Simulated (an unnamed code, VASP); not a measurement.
**Ba in VASP and in the unnamed code**

```
CELL_PARAMETERS angstrom
3.54001 -2.50938 0.26305
3.54001 2.50938 0.26305
-0.54292 0.00000 7.07700
ATOMIC_POSITIONS crystal
Ba 0.75025 0.75025 0.75000
Ba 0.24975 0.24975 0.25000
```

Alike in both runs: functional PBE; k mesh 14 × 14 × 8; occupations gaussian, width 0.1 eV; no spin polarisation.

The unnamed code relaxed the structure, and its values are those at the end. VASP's run is a single point on that final structure, the one shown.

|  | VASP | unnamed code |
| --- | --- | --- |
| version | VASP 6.6.1 | unnamed code |
| potentials or method | VASP PAW PBE potentials, release 64 (Ba_sv) | scalar-relativistic, plane waves, PAW |
| plane-wave cutoff (eV) | 520 | 420 |
| valence electrons in the cell | 20 | 20 |

|  | VASP | unnamed code | unnamed code less VASP |
| --- | --- | --- | --- |
| gap on the k mesh at the Fermi level (eV) | none | none | - |
| pressure (GPa) | 0.1 | 0.0 | -0.05 |

A gap of «none» marks a metal or a gap that the smearing closes.

Neither program's run includes spin-orbit coupling.
